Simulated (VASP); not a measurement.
# BN (P6_3/mmc) in VASP: notebook, part 2 of 2

VASP 6.6.1. Earlier steps stand in the parts before.

## Step 4: Single point, PBE, non-collinear spin, zero start, spin-orbit coupling

INCAR reads:

```
PREC = Accurate
ENCUT = 600
EDIFF = 1E-6
ISMEAR = 0
SIGMA = 0.05
LREAL = False
LASPH = True
NELM = 200
ALGO = Normal
ISIF = 2
LWAVE = False
LCHARG = True
LNONCOLLINEAR = True
MAGMOM = 0 0 0 0 0 0 0 0 0 0 0 0
LORBIT = 11
LSORBIT = True
GGA_COMPAT = False
LORBMOM = True
GGA = PE
LVHAR = True
NBANDS = 30
```

KPOINTS reads:

```
Automatic mesh
0
Gamma
  16 16 4
```

POSCAR reads:

```
BN
1.0
    2.5121807812      0.0000000000      0.0000000000
   -1.2560903906      2.1756123754      0.0000000000
    0.0000000000      0.0000000000      8.3870044136
B N
2 2
Direct
    0.3333333333      0.6666666667      0.2500000000
    0.6666666667      0.3333333333      0.7500000000
    0.3333333333      0.6666666667      0.7500000000
    0.6666666667      0.3333333333      0.2500000000
```

Potentials or basis: VASP PAW PBE potentials, release 64 (B, N).

Run with:

```bash
cat potpaw_PBE.64/B/POTCAR potpaw_PBE.64/N/POTCAR > POTCAR
mpirun -np 1 vasp_ncl > vasp.out
```

OUTCAR:

```text
PREC = Accurate
   ENCUT = 600
   EDIFF = 1E-6
   ISMEAR = 0
   LREAL = False
   LASPH = True
   NELM = 200
   ISIF = 2
   LNONCOLLINEAR = True
   LORBIT = 11
   LSORBIT = True
   GGA = PE

 ion  position               nearest neighbor table
   1  0.333  0.667  0.250-   4 1.45   4 1.45   4 1.45
   2  0.667  0.333  0.750-   3 1.45   3 1.45   3 1.45
   3  0.333  0.667  0.750-   2 1.45   2 1.45   2 1.45
   4  0.667  0.333  0.250-   1 1.45   1 1.45   1 1.45

  LATTYP: Found a hexagonal cell.
 ALAT       =     2.5121807812
 C/A-ratio  =     3.3385353779

  Lattice vectors:

 A1 = (   2.5121807812,   0.0000000000,   0.0000000000)
 A2 = (  -1.2560903906,   2.1756123754,   0.0000000000)
 A3 = (   0.0000000000,   0.0000000000,   8.3870044136)

Analysis of symmetry for initial positions (statically):
=====================================================================
 Subroutine PRICEL returns:
 Original cell was already a primitive cell.

 Routine SETGRP: Setting up the symmetry group for a
[... 1027 lines left out ...]
     0.0000000     0.0000000     0.0000000     0.0000000     0.0000000
 l=   3
     0.0000000     0.0000000     0.0000000     0.0000000     0.0000000     0.0000000     0.0000000
     0.0000000     0.0000000     0.0000000     0.0000000     0.0000000     0.0000000     0.0000000
     0.0000000     0.0000000     0.0000000     0.0000000     0.0000000     0.0000000     0.0000000
     0.0000000     0.0000000     0.0000000     0.0000000     0.0000000     0.0000000     0.0000000
[... 49 lines left out ...]
 l=   2
     0.0000000     0.0000000     0.0000000     0.0000000     0.0000000
     0.0000000     0.0000000     0.0000000     0.0000000     0.0000000
     0.0000000     0.0000000     0.0000000     0.0000000     0.0000000
     0.0000000     0.0000000     0.0000000     0.0000000     0.0000000
     0.0000000     0.0000000     0.0000000     0.0000000     0.0000000
 l=   3
     0.0000000     0.0000000     0.0000000     0.0000000     0.0000000     0.0000000     0.0000000
     0.0000000     0.0000000     0.0000000     0.0000000     0.0000000     0.0000000     0.0000000
     0.0000000     0.0000000     0.0000000     0.0000000     0.0000000     0.0000000     0.0000000
     0.0000000     0.0000000     0.0000000     0.0000000     0.0000000     0.0000000     0.0000000
     0.0000000     0.0000000     0.0000000     0.0000000     0.0000000     0.0000000     0.0000000
     0.0000000     0.0000000     0.0000000     0.0000000     0.0000000     0.0000000     0.0000000
     0.0000000     0.0000000     0.0000000     0.0000000     0.0000000     0.0000000     0.0000000

 total charge

# of ion       s       p       d       tot
------------------------------------------
    1        0.740   1.414   0.000   2.155
    2        0.740   1.414   0.000   2.155
    3        1.221   2.778   0.000   3.999
    4        1.221   2.778   0.000   3.999
--------------------------------------------------
tot          3.923   8.384   0.000  12.307

 magnetization (x)

# of ion       s       p       d       tot
------------------------------------------
    1       -0.000   0.000   0.000  -0.000
    2        0.000   0.000   0.000   0.000
    3        0.000  -0.000   0.000  -0.000
    4       -0.000   0.000   0.000   0.000
--------------------------------------------------
tot         -0.000   0.000   0.000   0.000

 magnetization (y)

# of ion       s       p       d       tot
------------------------------------------
    1        0.000   0.000   0.000   0.000
    2        0.000   0.000   0.000   0.000
    3       -0.000  -0.000   0.000  -0.000
    4       -0.000   0.000   0.000   0.000
--------------------------------------------------
tot         -0.000   0.000   0.000  -0.000

 magnetization (z)

# of ion       s       p       d       tot
------------------------------------------
    1        0.000   0.000   0.000   0.000
    2        0.000   0.000   0.000   0.000
    3        0.000   0.000   0.000   0.000
    4        0.000   0.000   0.000   0.000
--------------------------------------------------
tot          0.000   0.000   0.000   0.000
```

stdout:

```text
POSCAR found type information on POSCAR B N
 POSCAR found :  2 types and       4 ions
 scaLAPACK will be used
 LDA part: xc-table for (Slater+PW92), standard interpolation
 POSCAR, INCAR and KPOINTS ok, starting setup
 FFT: planning ... GRIDC
 FFT: planning ... GRID_SOFT
 FFT: planning ... GRID
 WAVECAR not read
 entering main loop
```

It took 6.1 min on 1 thread of Oxide Virtual Turin-like, shared host; peak memory 0.37 GiB.

What came out:

| Quantity | Value |
| --- | --- |
| Free energy | -35.2139 eV |
| Pressure | -0.1 GPa |
| Net moment | 0.00 μB per cell |
| Valence electrons inside the program's atomic spheres | B 2.15; N 4.00 |

Stress tensor (GPa, compression positive):
```
-0.03  0.00  0.00
 0.00 -0.03  0.00
 0.00  0.00 -0.18
```

Moments on the atoms (μB; x, y, z):
```
B   0.00 0.00 0.00
B   0.00 0.00 0.00
N   0.00 0.00 0.00
N   0.00 0.00 0.00
```

Caveat: this functional lacks dispersion, which binds layers or chains, so the pressure and a relaxed spacing across them are unreliable.

## Step 5: The runs side by side

| spin | gap on the mesh (eV) | pressure (GPa) | moment (μB) |
| --- | --- | --- | --- |
| off | 4.42 | -0.1 | - |
| collinear, ferrimagnetic start | 4.42 | -0.1 | 0.00 |
| non-collinear, zero start, SOC | - | -0.1 | 0.00 |

Alike in all rows: task single point; level PBE; potentials or basis VASP PAW PBE potentials, release 64 (B, N); cell as given; k mesh 16 × 16 × 4; cutoff (eV) 600; smearing gaussian 0.05 eV.

Caveats: this functional lacks dispersion, which binds layers or chains, so the pressure and a relaxed spacing across them are unreliable.

Total energies depend on the potentials used, so only differences within one code and one set of settings carry meaning.
